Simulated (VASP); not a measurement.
# Li2B3: single point with PBE

Crystal: Li2B3.

```
Li B
1.0
     3.40362    0.00000    0.00000
     0.00000    3.40362    0.00000
     0.00000    0.00000    4.27283
Li B
2 3
Direct
  0.00000 0.50000 0.50000
  0.50000 0.00000 0.50000
  0.50000 0.50000 0.00000
  0.00000 0.50000 0.00000
  0.50000 0.00000 0.00000
```

The cell was generated, and may not be a known phase.

```json
{"Program": "VASP 6.6.1", "Task": "single point", "Functional": "PBE", "Potentials or basis": "VASP PAW PBE potentials, release 64 (Li_sv, B)", "Cutoff": "750 eV", "k mesh": "4 × 4 × 5", "Occupations": "gaussian, width 0.2 eV", "Spin": "no spin polarisation"}
```

| Item | Value |
| --- | --- |
| Pressure | -0.1 GPa |
| Band gap on the k mesh | zero (an odd number of electrons rules out a gap without spin polarisation) |

Stress tensor (GPa, compression positive):
```
-0.17  0.00  0.00
 0.00 -0.17  0.00
 0.00  0.00  0.09
```

Levels at points of the mesh, in eV from the Fermi level:
```csv
k point,band 4,band 5,band 6,band 7,band 8,band 9,band 10,band 11
"(0.00, 0.00, 0.00)",-5.90,-5.90,-5.87,-1.13,0.15,1.97,2.31,4.21
"(0.50, 0.00, 0.00)",-9.75,-4.90,-3.83,-1.90,0.88,0.90,0.92,1.46
"(0.50, 0.50, 0.00)",-8.25,-8.25,-5.13,-1.08,-1.08,-0.54,1.22,2.29
```

Wall time 24 s on 1 thread of AMD EPYC 7R13, with other jobs on the host, peak memory 0.18 GiB.

Caveat: the k points lie up to 0.46 Å⁻¹ apart, too coarse for converged energies and pressures of a metal; an odd number of electrons without spin polarisation forces a metal; a magnetic or distorted state may lie lower.
